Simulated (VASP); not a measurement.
Hg:

```xyz
2
Lattice="0.0000 3.1464 3.1464 3.1464 0.0000 3.1464 3.1464 3.1464 0.0000" Properties=species:S:1:pos:R:3 pbc="T T T"
Hg    0.7866    0.7866    0.7866
Hg    5.5062    5.5062    5.5062
```

* Program: VASP 6.6.1
* Task: relaxation of cell and atoms
* Functional: RPBE
* Potentials or basis: VASP PAW PBE potentials, release 64 (Hg_sv_GW)
* Cutoff: 550 eV
* k mesh: 9 × 9 × 9
* Occupations: fermi-dirac, width 0.1 eV
* Spin: no spin polarisation

At the start: pressure 9.7 GPa; volume 31.15 Å³/atom.

Task: How do energy, volume and symmetry change on relaxing?

Result: Over 5 steps the energy falls by 264.5 meV/atom and the volume is 45.97 Å³/atom (+47.6 %); space group Fd-3m (No. 227, to 0.1 Å) before and after.

Step by step:
| step | energy change (eV) | largest force (eV/Å) | pressure (GPa) | volume (Å³) |
| --- | --- | --- | --- | --- |
| 1 | 0.0000 | 0.0000 | 9.69 | 62.30 |
| 2 | -0.5002 | 0.0000 | 1.00 | 80.88 |
| 3 | -0.5155 | 0.0000 | 0.59 | 84.03 |
| 4 | -0.5285 | 0.0000 | 0.09 | 90.57 |
| 5 | -0.5290 | 0.0000 | 0.03 | 91.94 |

Final structure:
```yaml
crystal:
  lattice:
    - [0.00000, 3.58222, 3.58222]
    - [3.58222, 0.00000, 3.58222]
    - [3.58222, 3.58222, 0.00000]
  atoms:
    - { symbol: Hg, position: [0.12500, 0.12500, 0.12500] }
    - { symbol: Hg, position: [0.87500, 0.87500, 0.87500] }
```

Caveat: the volume moved by over 15 % at a fixed basis, so the end points are rough; the PAW data sets were made with another functional, which shifts forces and pressure a little.

The RPBE cell relaxation behind this (2 atoms in its input) took 7 min (wall time) on one MPI rank of AMD EPYC 7R43 (Zen 3). Command: `mpirun -np 1 vasp_std > vasp.out`. The host was shared with other jobs, which can slow a run.
